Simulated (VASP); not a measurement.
# Sr (P6_3/mmc) in VASP: further runs

Runs on Sr. Level: PBEsol. Tasks: single point.

All numbers are computed with VASP 6.6.1; they aren't measurements. Logs are shortened: lines on timing, memory, paths and dates and some standing lists are left out, and cuts for length are marked.

### 1 The cell of the first run

Symmetry: P6_3/mmc, No. 194, hexagonal system. The conventional cell has a = 4.162 Å, b = 4.162 Å, c = 6.826 Å, α = 90.00°, β = 90.00°, γ = 120.00°. Within 5.5 Å of Sr (site symmetry -6m2) lie 12 Sr at 4.16 to 4.17 Å.

This isn't the form of Sr at room conditions, which is fcc.

### 2 Single point, PBEsol

Input file INCAR:

```
SYSTEM = Sr
ALGO = Normal ; EDIFF = 1E-6
ENCUT = 520 ; GGA = PS
ISIF = 2 ; ISMEAR = -1
LASPH = .TRUE. ; LCHARG = .FALSE.
LREAL = .FALSE. ; LWAVE = .FALSE.
NBANDS = 17 ; NELM = 60
PREC = Accurate ; SIGMA = 0.05
```

Input file KPOINTS:

```
k-points
0
G
  11 11 6
  0 0 0
```

Input file POSCAR:

```
Sr
1.0
    4.1616852561      0.0000000000      0.0000000000
   -2.0808426280      3.6041251543      0.0000000000
    0.0000000000      0.0000000000      6.8256866148
Sr
2
Direct
    0.3333333333      0.6666666667      0.2500000000
    0.6666666667      0.3333333333      0.7500000000
```

Potentials or basis: VASP PAW PBE potentials, release 64 (Sr_sv).

The run is started by

```sh
> cat potpaw_PBE.64/Sr_sv/POTCAR > POTCAR
> mpirun -np 1 vasp_std > vasp.out
```

OUTCAR:

```text
SYSTEM = Sr
   EDIFF = 1E-6
   ENCUT = 520
   GGA = PS
   ISIF = 2
   ISMEAR = -1
   LASPH = .TRUE.
   LREAL = .FALSE.
   NELM = 60
   PREC = Accurate

 ion  position               nearest neighbor table
   1  0.333  0.667  0.250-   2 4.17   2 4.17   2 4.17   2 4.17   2 4.17   2 4.17
   2  0.667  0.333  0.750-   1 4.17   1 4.17   1 4.17   1 4.17   1 4.17   1 4.17

  LATTYP: Found a hexagonal cell.
 ALAT       =     4.1616852561
 C/A-ratio  =     1.6401256209

  Lattice vectors:

 A1 = (   4.1616852561,   0.0000000000,   0.0000000000)
 A2 = (  -2.0808426280,   3.6041251543,   0.0000000000)
 A3 = (   0.0000000000,   0.0000000000,   6.8256866148)

Analysis of symmetry for initial positions (statically):
=====================================================================
 Subroutine PRICEL returns:
 Original cell was already a primitive cell.

 Routine SETGRP: Setting up the symmetry group for a
 hexagonal supercell.

 Subroutine GETGRP returns: Found 24 space group operations
 (whereof 12 operations were pure point group operations)
 out of a pool of 24 trial point group operations.

The static configuration has the point symmetry D_3d.
 The point group associated with its full space group is D_6h.

Analysis of symmetry for dynamics (positions and initial velocities):
=====================================================================
 Subroutine PRICEL returns:
 Original cell was already a primitive cell.

 Routine SETGRP: Setting up the symmetry group for a
 hexagonal supercell.

 Subroutine GETGRP returns: Found 24 space group operations
 (whereof 12 operations were pure point group operations)
 out of a pool of 24 trial point group operations.

The dynamic configuration has the point symmetry D_3d.
 The point group associated with its full space group is D_6h.

 Subroutine INISYM returns: Found 24 space group operations
 (whereof 12 operations are pure point group operations),
 and found     1 'primitive' translations

----------------------------------------------------------------------------------------

                                     Primitive cell

  volume of cell :     102.3801

  direct lattice vectors                    reciprocal lattice vectors
     4.161685256  0.000000000  0.000000000     0.240287273  0.138729922  0.000000000
    -2.080842628  3.604125154  0.000000000     0.000000000  0.277459843  0.000000000
     0.000000000  0.000000000  6.825686615     0.000000000  0.000000000  0.146505408
[... 83 lines left out ...]
   NELM   =     60;   NELMIN=  2; NELMDL= -5     # of ELM steps
   EDIFF  = 0.1E-05   stopping-criterion for ELM
   LREAL  =      F    real-space projection
   EDIFFG = 0.1E-04   stopping-criterion for IOM
   NSW    =      0    number of steps for IOM
   IBRION =     -1    ionic relax: 0-MD 1-quasi-New 2-CG
   NFREE  =      0    steps in history (QN), initial steepest desc. (CG)
   ISIF   =      2    stress and relaxation
   ISYM   =      2    0-nonsym 1-usesym 2-fastsym
   POTIM  = 0.5000    time-step for ionic-motion
   TEBEG  =    0.0;   TEEND  =   0.0 temperature during run
   PSTRESS=    0.0 pullay stress
   NELECT =      20.0000    total number of electrons
   NUPDOWN=      -1.0000    fix difference up-down
   EMIN   =  10.00;   EMAX   =-10.00  energy-range for DOS
   EFERMI =   0.00;   METHOD = LEGACY
   ISMEAR =    -1;   SIGMA  =   0.05  broadening in eV -4-tet -1-fermi 0-gaus
   EFERMI_NEDOS =   21; number of points for ismear=-14 and -15
   IALGO  =     38    algorithm
   IMIX   =      4    mixing-type and parameters
     AMIX     =   0.40;   BMIX     =  1.00
     AMIX_MAG =   1.60;   BMIX_MAG =  1.00
  volume/ion in A,a.u.               =      51.19       345.45
  Fermi-wavevector in a.u.,A,eV,Ry     =   0.949904  1.795058 12.276774  0.902317
  Thomas-Fermi vector in A             =   2.078231
   LORBIT       =      0    0 simple, 1 ext, 2 COOP (PROOUT), +10 PAW based schemes
   GGA     = PS    functional components
   LHFCALC =     F    Hartree Fock is set to
   AEXX    =    0.0000 exact exchange contribution
   IVDW    =     0    specifies the selected vdW correction
   LEPSILON=     F    determine dielectric tensor
   LRPA    =     F    only Hartree local field effects (RPA)
 non-spin polarized calculation
  energy-cutoff  :      520.00
  volume of cell :      102.38
 maximum number of plane-waves:      2798
 NGX is ok and might be reduce to    32

 number of electron      20.0000000 magnetization

 Free energy of the ion-electron system (eV)
  ---------------------------------------------------
  ext. energy  EPLUGINS =         0.00000000
  ---------------------------------------------------
  free energy    TOTEN  =        -3.67905839 eV

  energy without entropy =       -3.65819129  energy(sigma->0) =       -3.66862484

 E-fermi :   1.7604     XC(G=0):  -7.6572

 val. band max:        1.7587603330   @ k =   0.3636  -0.0000   0.0000
 cond. band min:       1.7692933090   @ k =   0.2727   0.0909   0.0000
 fundamental gap:      0.0105329761
 Fermi energy:         1.7604184734

 k-point     1 :       0.0000    0.0000    0.0000
  band No.  band energies     occupation
      1     -34.6482      2.00000
      2     -34.6287      2.00000
      3     -16.7875      2.00000
      4     -16.5697      2.00000
      5     -16.5697      2.00000
      6     -16.5359      2.00000
[... 457 lines left out ...]
      4     -16.6509      2.00000
      5     -16.6407      2.00000
      6     -16.5951      2.00000
[... 9 lines left out ...]
     16       4.8624      0.00000
     17       5.1157      0.00000

 [... further k-points ...]

------------------------ aborting loop because EDIFF is reached ----------------------------------------

  FORCE on cell =-STRESS in cart. coord.  units (eV):
  Direction    XX          YY          ZZ          XY          YZ          ZX
  --------------------------------------------------------------------------------------
  -------------------------------------------------------------------------------------
  Total        0.1872503      0.1872503      0.1879917      0.0000000      0.0000000      0.0000000
  in kB        2.9303370      2.9303370      2.9419400      0.0000000      0.0000000      0.0000000
  external PRESSURE =       2.9342047 kB  Pullay stress =       0.0000000 kB

 VOLUME and BASIS-vectors are now :
 -----------------------------------------------------------------------------
  energy-cutoff  :      520.00
  volume of cell :      102.38
      direct lattice vectors                 reciprocal lattice vectors
     4.161685256  0.000000000  0.000000000     0.240287273  0.138729922  0.000000000
    -2.080842628  3.604125154  0.000000000     0.000000000  0.277459843  0.000000000
     0.000000000  0.000000000  6.825686615     0.000000000  0.000000000  0.146505408

 POSITION                                       TOTAL-FORCE (eV/Angst)
 -----------------------------------------------------------------------------------
     -0.00000      2.40275      1.70642        -0.000000      0.000000      0.000000
      2.08084      1.20138      5.11926         0.000000     -0.000000      0.000000
 -----------------------------------------------------------------------------------
    total drift:                               -0.000000      0.000000     -0.000000

  FREE ENERGIE OF THE ION-ELECTRON SYSTEM (eV)
  ---------------------------------------------------
  free  energy   TOTEN  =        -3.6790583890 eV

  energy  without entropy=       -3.6581912875  energy(sigma->0) =       -3.66862484
```

stdout:

```text
POSCAR found type information on POSCAR Sr
 POSCAR found :  1 types and       2 ions
 scaLAPACK will be used
 -----------------------------------------------------------------------------
|                                                                             |
|                                                                             |
|     You enforced a specific xc type in the INCAR file but a different       |
|     I HOPE YOU KNOW WHAT YOU ARE DOING!                                     |
|                                                                             |
 -----------------------------------------------------------------------------

 LDA part: xc-table for (Slater+PW92), standard interpolation
 POSCAR, INCAR and KPOINTS ok, starting setup
 FFT: planning ... GRIDC
 FFT: planning ... GRID_SOFT
 FFT: planning ... GRID
 WAVECAR not read
 entering main loop
```

It took 46 s on 1 thread of Intel Xeon 8481C, shared host; peak memory 0.27 GiB.

Results:

```yaml
Free_energy: -3.6791 eV
Pressure: 0.3 GPa
Band_gap_on_the_k_mesh: zero (bands 10 and 11 overlap by 0.10 eV)
```

Caveat: the PAW data sets were made with another functional, which shifts forces and pressure a little.

### 3 Single point, PBEsol

Input file INCAR:

```
ALGO     = Normal         # electronic algorithm
EDIFF    = 1E-7           # SCF threshold, eV
ENCUT    = 520            # plane-wave cutoff, eV
GGA      = PS             # functional
ISIF     = 2              # what is computed and relaxed
ISMEAR   = -1             # smearing method
LASPH    = True           # aspherical terms in the spheres
LCHARG   = False          # write CHGCAR
LREAL    = False          # projectors in reciprocal space
LWAVE    = False          # write WAVECAR
NBANDS   = 17             # bands
NELM     = 100            # most SCF steps
PREC     = Accurate       # precision mode
SIGMA    = 0.05           # smearing width, eV
```

Input file KPOINTS:

```
k-points
0
Gamma
  11 11 6
```

POSCAR is that of step 2.

Potentials or basis: VASP PAW PBE potentials, release 64 (Sr_sv).

The run is started by

```sh
> cat potpaw_PBE.64/Sr_sv/POTCAR > POTCAR
> mpirun -np 1 vasp_std > vasp.out
```

Run time: 64 s. Hardware: 1 thread of Intel Xeon (Emerald Rapids), shared host; peak memory 0.27 GiB.

The run converged. Its results:

- Free energy: -3.6791 eV
- Pressure: 0.3 GPa
- Band gap on the k mesh: zero (bands 10 and 11 overlap by 0.10 eV)

Levels at points of the mesh, in eV from the Fermi level:
```
           k point  band 7  band 8  band 9  band 10  band 11  band 12  band 13  band 14
(0.00, 0.00, 0.00)  -18.30  -18.29   -3.79    -1.22     0.14     2.33     2.35     2.35
(0.00, 0.00, 0.50)  -18.31  -18.31   -2.79    -2.79     1.27     1.27     2.35     2.35
```

Caveat: the PAW data sets were made with another functional, which shifts forces and pressure a little.

### 4 Single point, PBEsol

Input file INCAR:

```
SYSTEM = Sr
ALGO = Normal ; EDIFF = 1E-6
ENCUT = 520 ; GGA = PS
ISIF = 2 ; ISMEAR = -1
LASPH = .TRUE. ; LCHARG = .FALSE.
LREAL = .FALSE. ; LWAVE = .FALSE.
NBANDS = 17 ; NELM = 60
PREC = Accurate ; SIGMA = 0.05
```

Input file KPOINTS:

```
k-points
0
G
  11 11 6
  0 0 0
```

POSCAR is that of step 3.

The run is started by

```sh
> cat potpaw_PBE.64/Sr_sv/POTCAR > POTCAR
> mpirun -np 1 vasp_std > vasp.out
```

Run time: 98 s. Hardware: 1 thread of Oxide Virtual Turin-like, shared host; peak memory 0.24 GiB.

It converged, with:

```yaml
Free_energy: -3.6791 eV
Pressure: 0.3 GPa
Band_gap_on_the_k_mesh: zero (bands 10 and 11 overlap by 0.10 eV)
```

Levels at points of the mesh, in eV from the Fermi level:
```csv
k point,band 6,band 7,band 8,band 9,band 10,band 11,band 12,band 13,band 14,band 15
"(0.00, 0.00, 0.00)",-18.30,-18.30,-18.29,-3.79,-1.22,0.14,2.33,2.35,2.35,2.79
"(0.00, 0.00, 0.50)",-18.31,-18.31,-18.31,-2.79,-2.79,1.27,1.27,2.35,2.35,2.35
```

Caveat: the PAW data sets were made with another functional, which shifts forces and pressure a little.

### 5 Single point, PBEsol

Input file INCAR:

```
ALGO     = Normal         # electronic algorithm
EDIFF    = 1E-7           # SCF threshold, eV
ENCUT    = 520            # plane-wave cutoff, eV
GGA      = PS             # functional
ISIF     = 2              # what is computed and relaxed
ISMEAR   = -1             # smearing method
LASPH    = True           # aspherical terms in the spheres
LCHARG   = False          # write CHGCAR
LREAL    = False          # projectors in reciprocal space
LWAVE    = False          # write WAVECAR
NBANDS   = 17             # bands
NELM     = 100            # most SCF steps
PREC     = Accurate       # precision mode
SIGMA    = 0.05           # smearing width, eV
```

Input file KPOINTS:

```
k-points
0
Gamma
  11 11 6
```

POSCAR is that of step 4.

The run is started by

```sh
> cat potpaw_PBE.64/Sr_sv/POTCAR > POTCAR
> mpirun -np 1 vasp_std > vasp.out
```

Wall time 2 min (1 thread of Oxide Virtual Turin-like, shared host); peak memory 0.24 GiB.

It converged, with:

- Free energy: -3.6791 eV
- Pressure: 0.3 GPa
- Band gap on the k mesh: zero (bands 10 and 11 overlap by 0.10 eV)

Levels at points of the mesh, in eV from the Fermi level:
```tsv
k point	band 6	band 7	band 8	band 9	band 10	band 11	band 12	band 13	band 14	band 15
(0.00, 0.00, 0.00)	-18.30	-18.30	-18.29	-3.79	-1.22	0.14	2.33	2.35	2.35	2.79
(0.00, 0.00, 0.50)	-18.31	-18.31	-18.31	-2.79	-2.79	1.27	1.27	2.35	2.35	2.35
```

Caveat: the PAW data sets were made with another functional, which shifts forces and pressure a little.
